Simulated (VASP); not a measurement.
Be2CdSe3: relaxation of cell and atoms with PBE

Be2CdSe3:

```
Be Cd Se
1.0
     4.18540    0.00000    0.00000
    -2.09270    3.62466    0.00000
     0.00000    0.00000    8.79106
Be Cd Se
2 1 3
Direct
  0.66667 0.33333 0.24787
  0.66667 0.33333 0.75213
  0.00000 0.00000 0.00000
  0.00000 0.00000 0.50000
  0.33333 0.66667 0.00000
  0.33333 0.66667 0.50000
```

The cell was generated, and may not be a known phase.

```yaml
Program: VASP 6.6.1
Task: relaxation of cell and atoms
Functional: PBE
Potentials_or_basis: VASP PAW PBE potentials, release 64 (Be, Cd, Se)
Cutoff: 600 eV
k_mesh: 3 × 3 × 2
Occupations: gaussian, width 0.15 eV
Spin: no spin polarisation
Dipole_correction: no
Further_INCAR_settings: ALGO = Normal; EDIFF = 1e-07; IBRION = 2; EDIFFG = -0.08; NSW = 36; ISIF = 3
```

```yaml
Relaxed_volume: 19.21 Å³/atom
Relaxed_cell: a = 4.849 Å, b = 4.849 Å, c = 5.661 Å, α = 90.00°, β = 90.00°, γ = 120.00°
Space_group_after_relaxing_to_0.1_Å: P-6m2 (No. 187)
Pressure_after_relaxing: -0.4 GPa
Largest_force_after_relaxing: 0.074 eV/Å
Band_gap_on_the_k_mesh: zero (bands 17 and 18 overlap by 1.81 eV)
```

Forces on the atoms (eV/Å):
```
Be   0.000  0.000  0.074
Be   0.000  0.000 -0.074
Cd   0.000  0.000  0.000
Se   0.000  0.000  0.000
Se   0.000  0.000  0.000
Se   0.000  0.000  0.000
```

Final structure:
```
Be Cd Se
1.0
     4.84878    0.00000    0.00000
    -2.42439    4.19917    0.00000
     0.00000    0.00000    5.66094
Be Cd Se
2 1 3
Direct
  0.66667 0.33333 0.30762
  0.66667 0.33333 0.69238
  0.00000 0.00000 0.00000
  0.00000 0.00000 0.50000
  0.33333 0.66667 0.00000
  0.33333 0.66667 0.50000
```

Levels at points of the mesh, in eV from the Fermi level:
| k point | band 14 | band 15 | band 16 | band 17 | band 18 | band 19 | band 20 | band 21 |
| --- | --- | --- | --- | --- | --- | --- | --- | --- |
| (0.00, 0.00, 0.00) | -2.63 | -2.57 | -1.56 | -1.56 | -1.30 | 2.21 | 2.87 | 2.88 |
| (0.00, 0.00, 0.50) | -2.39 | -2.22 | -2.22 | -1.90 | -1.83 | 0.09 | 1.58 | 1.58 |

Run time: 11 min on 1 thread of Intel Xeon 8481C, with other jobs on the host, peak memory 0.32 GiB.

Caveat: the k points lie up to 0.55 Å⁻¹ apart in the final cell, too coarse for converged energies and pressures of a metal; a cell axis changed by over 15 % at a fixed basis, so the end point is rough; the relaxation stopped at a loose force limit of 0.08 eV/Å, so its end isn't a converged minimum.
